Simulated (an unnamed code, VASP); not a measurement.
## One calculation of Be2Se3, two programs

```
CELL_PARAMETERS angstrom
1.76209 1.01734 8.07068
-1.76209 1.01734 8.07068
0.00000 -2.03468 8.07068
ATOMIC_POSITIONS crystal
Be 0.40419 0.40419 0.40419
Be 0.59581 0.59581 0.59581
Se 0.00000 0.00000 0.00000
Se 0.22365 0.22365 0.22365
Se 0.77635 0.77635 0.77635
```

Alike in both runs: functional PBE; k mesh 6 × 6 × 6; occupations gaussian, width 0.1 eV; no spin polarisation.

The unnamed code relaxed the structure, and its values are those at the end. VASP's run is a single point on that final structure, the one shown.

|  | VASP | unnamed code |
| --- | --- | --- |
| version | VASP 6.6.1 | unnamed code |
| potentials or method | VASP PAW PBE potentials, release 64 (Be, Se) | scalar-relativistic, plane waves, PAW |
| plane-wave cutoff (eV) | 520 | 420 |
| valence electrons in the cell | 22 | 52 |

The unnamed code gave:

```
gap on the k mesh at the Fermi level (eV) : none
pressure (GPa)                            : 0.2
rms of the force components (eV/Å)        : 0.012
```

What did VASP give for the same quantities?

gap on the k mesh at the Fermi level (eV): none; pressure (GPa): 0.3; rms of the force components (eV/Å): 0.004.

A gap of «none» marks a metal or a gap that the smearing closes. VASP's potentials hold 22 valence electrons a cell and the unnamed code's 52, so a difference there can come from the potentials and not from the codes.

Run times:

|  | unnamed code | VASP |
| --- | --- | --- |
| wall time | 21 s | not given |
| run on | 1 thread | 1 core |
| processor | Intel Xeon 6975P-C (Granite Rapids) | Intel Xeon 8259CL |
| launch command | `dft run input.yaml --threads 1 --pin off --max-ram 2560MiB --backend cpu --events-out ev --progress --plain --runs-dir out` | `mpirun -np 1 vasp_std > vasp.out` |

Each run was timed once on a shared host, so it is rough. The unnamed code's time covers its whole relaxation, of 7 steps. The unnamed code was a development build. These times show the scale of the cost.
